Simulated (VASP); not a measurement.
Here is a VASP 6.6.1 calculation.

The input INCAR:

```
SYSTEM = TiNi
PREC = Accurate
ENCUT = 520
EDIFF = 1E-6
ISMEAR = -1
SIGMA = 0.1
LREAL = .False.
LASPH = .True.
NELM = 150
ALGO = Normal
ISIF = 2
LWAVE = .False.
LCHARG = .False.
ISPIN = 2
MAGMOM = 0 1
LORBIT = 11
LMAXMIX = 4
GGA = PS
NBANDS = 22
```

File KPOINTS:

```
regular mesh
0
Gamma
  13 13 10
  0 0 0
```

The input POSCAR:

```
TiNi
1.0
    2.7358030000     -0.0068395075     -0.0068395075
   -0.0068395075      2.7358030000     -0.0068395075
   -0.0089535250     -0.0089535250      3.5814100000
Ti Ni
1 1
Direct
    0.5000000000      0.5000000000      0.5000000000
    0.0000000000      0.0000000000      0.0000000000
```

Potentials or basis: VASP PAW PBE potentials, release 64 (Ti_sv, Ni).

The run is started by

```bash
$ cat potpaw_PBE.64/Ti_sv/POTCAR potpaw_PBE.64/Ni/POTCAR > POTCAR
$ mpirun -np 1 vasp_std > vasp.out
```

What does it give for the net moment?

0.00 μB per cell.

Estimate the band gap on the k mesh.

zero (filled and empty bands overlap).

Stress tensor (GPa, compression positive):
```
-5.33  0.16  0.35
 0.16 -5.33  0.35
 0.35  0.35 -8.01
```

Caveat: the cell stands under tension; the PAW data sets were made with another functional, which shifts forces and pressure a little.

The PBEsol single point behind this (2 atoms in its input) took 8 min of wall time on one MPI rank of Intel Xeon Platinum 8488C (Sapphire Rapids). The host was shared with other jobs, which can slow a run.
